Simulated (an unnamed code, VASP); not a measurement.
## SnMo5O12: VASP beside the unnamed code

```
O Mo Sn
1.0
    -0.00649   -4.84293    2.85867
    -4.84341   -0.00651    2.85863
    -4.87021   -4.86969   -2.88956
O Mo Sn
12 5 1
Direct
  0.23780 0.23872 0.46290
  0.57460 0.57550 0.15257
  0.89293 0.89387 0.79978
  0.10761 0.10877 0.19907
  0.42596 0.42715 0.84628
  0.76274 0.76391 0.53598
  0.62332 0.03905 0.17729
  0.96252 0.37827 0.82151
  0.27823 0.72329 0.49937
  0.03803 0.62437 0.17735
  0.37722 0.96359 0.82157
  0.72229 0.27934 0.49948
  0.35159 0.35264 0.63686
  0.64895 0.65000 0.36200
  0.35556 0.35663 0.14172
  0.64499 0.64603 0.85713
  0.00029 0.00134 0.49938
  0.00025 0.00131 0.99940
```

Alike in both runs: functional r2SCAN; k mesh 4 × 4 × 3; occupations gaussian, width 0.1 eV; no spin polarisation.

The unnamed code relaxed the structure, and its values are those at the end. VASP's run is a single point on that final structure, the one shown.

```csv
,VASP,unnamed code
version,VASP 6.6.1,unnamed code
potentials or method,"VASP PAW PBE potentials, release 64 (O, Mo_sv, Sn_d)","scalar-relativistic, plane waves, PAW"
plane-wave cutoff (eV),520,500
valence electrons in the cell,156,156
```

|  | VASP | unnamed code | unnamed code less VASP |
| --- | --- | --- | --- |
| gap on the k mesh at the Fermi level (eV) | none | none | - |
| pressure (GPa) | 1.2 | 0.0 | -1.19 |
| rms of the force components (eV/Å) | 0.030 | 0.006 | -0.0238 |

VASP's potentials were made for PBE, not for r2SCAN. A gap of «none» marks a metal or a gap that the smearing closes.

Run times:

- unnamed code: 118 s of wall time on 4 threads of an Arm Neoverse V2, started by `dft run input.yaml --threads 4 --pin off --max-ram 9216MiB --backend cpu --events-out ev --progress --plain --runs-dir out`.

Each time is that of a single run on a host shared with other jobs, which can slow it. The unnamed code's time covers its whole relaxation, of 4 steps. The unnamed code was a development build.
